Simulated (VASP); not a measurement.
Write the native input for VASP 6.6.1 that does the following.

```
Task                   : single point
Functional             : PBE
Potentials or basis    : VASP PAW PBE potentials, release 64 (Ga_d, N)
Cutoff                 : 520 eV
k mesh                 : 12 × 12 × 1
Occupations            : gaussian, width 0.04 eV
Spin                   : no spin polarisation
Dipole correction      : yes
Further INCAR settings : ALGO = Normal; EDIFF = 1e-06; NBANDS = 16; NELMDL = -8
```

The structure of GaN lies in POSCAR:

```
GaN
1.0
    3.2593039841      0.0000000000      0.0000000000
   -1.6296519921      2.8226400489      0.0000000000
    0.0000000000      0.0000000000     21.3200000000
Ga N
1 1
Direct
    0.3333333333      0.6666666667      0.6400378144
    0.0000000000      0.0000000000      0.6422699580
```

The input as run:

INCAR

```
SYSTEM = GaN
PREC = Accurate ; ENCUT = 520
EDIFF = 1E-6 ; ISMEAR = 0
SIGMA = 0.04 ; LREAL = .FALSE.
LASPH = .TRUE. ; NELM = 120
ALGO = Normal ; ISIF = 2
LWAVE = .FALSE. ; LCHARG = .TRUE.
LDIPOL = .TRUE. ; IDIPOL = 3
DIPOL = 0.5 0.5 0.641 ; GGA = PE
LELF = .TRUE. ; LVHAR = .TRUE.
LVACPOTAV = .TRUE. ; NBANDS = 16
GGA_COMPAT = .FALSE. ; NELMDL = -8
```

KPOINTS

```
regular mesh
0
G
  12 12 1
  0 0 0
```

Potentials or basis: VASP PAW PBE potentials, release 64 (Ga_d, N).

Command:

```bash
$ cat potpaw_PBE.64/Ga_d/POTCAR potpaw_PBE.64/N/POTCAR > POTCAR
$ mpirun -np 1 vasp_std > vasp.out
```

Results of the run:

* Largest force: 0.177 eV/Å
* Band gap on the k mesh: 1.88 eV (least direct gap 2.29 eV)

It took 2.5 min on 1 thread of Intel Xeon 8259CL (shared host), peak memory 0.31 GiB.
